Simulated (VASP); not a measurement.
A run of VASP 6.6.1 is set up as follows.

The input INCAR:

```
SYSTEM = BAs
PREC = Accurate
ENCUT = 500
EDIFF = 1E-6
ISMEAR = 0
SIGMA = 0.01
LREAL = Auto
LASPH = .TRUE.
NELM = 120
ALGO = Normal
ISIF = 2
LWAVE = .FALSE.
LCHARG = .TRUE.
GGA = PE
LELF = .TRUE.
LVHAR = .TRUE.
NBANDS = 86
GGA_COMPAT = .FALSE.
```

Contents of KPOINTS:

```
Automatic mesh
0
Gamma
  1 1 1
  0.25 0.25 0.25
```

The input POSCAR:

```
BAs
1.0
   -4.8093418000      4.8093418000     -4.8093418000
    4.8093418000      4.8093418000      4.8093418000
    4.8093418000     -4.8093418000     -4.8093418000
B As
16 16
Direct
    0.0000000000      0.0000000000      0.7500000000
    0.0000000000      0.2500000000      0.5000000000
    0.0000000000      0.5000000000      0.2500000000
    0.0000000000      0.7500000000      0.0000000000
    0.2500000000      0.0000000000      0.5000000000
    0.2500000000      0.2500000000      0.2500000000
    0.2500000000      0.5000000000      0.0000000000
    0.2500000000      0.7500000000      0.7500000000
    0.5000000000      0.0000000000      0.2500000000
    0.5000000000      0.2500000000      0.0000000000
    0.5000000000      0.5000000000      0.7500000000
    0.5000000000      0.7500000000      0.5000000000
    0.7500000000      0.0000000000      0.0000000000
    0.7500000000      0.2500000000      0.7500000000
    0.7500000000      0.5000000000      0.5000000000
    0.7500000000      0.7500000000      0.2500000000
    0.0000000000      0.0000000000      0.0000000000
    0.0000000000      0.2500000000      0.7500000000
    0.0000000000      0.5000000000      0.5000000000
    0.0000000000      0.7500000000      0.2500000000
    0.2500000000      0.0000000000      0.7500000000
    0.2500000000      0.2500000000      0.5000000000
    0.2500000000      0.5000000000      0.2500000000
    0.2500000000      0.7500000000      0.0000000000
    0.5000000000      0.0000000000      0.5000000000
    0.5000000000      0.2500000000      0.2500000000
    0.5000000000      0.5000000000      0.0000000000
    0.5000000000      0.7500000000      0.7500000000
    0.7500000000      0.0000000000      0.2500000000
    0.7500000000      0.2500000000      0.0000000000
    0.7500000000      0.5000000000      0.7500000000
    0.7500000000      0.7500000000      0.5000000000
```

Potentials or basis: VASP PAW PBE potentials, release 64 (B, As).

Command:

```bash
$ cat potpaw_PBE.64/B/POTCAR potpaw_PBE.64/As/POTCAR > POTCAR
$ mpirun -np 1 vasp_std > vasp.out
```

(1) Predict the band gap on the k mesh.

(2) Estimate the pressure.

Results:

(1) 3.51 eV.

(2) 0.7 GPa.

Caveat: the k points lie up to 0.92 Å⁻¹ apart; a shifted mesh leaves out Γ, where band edges can lie.

The PBE single point behind this (32 atoms in its input) took 1.9 min of wall time on one MPI rank of Intel Xeon 8259CL. The host was shared with other jobs, which can slow a run.
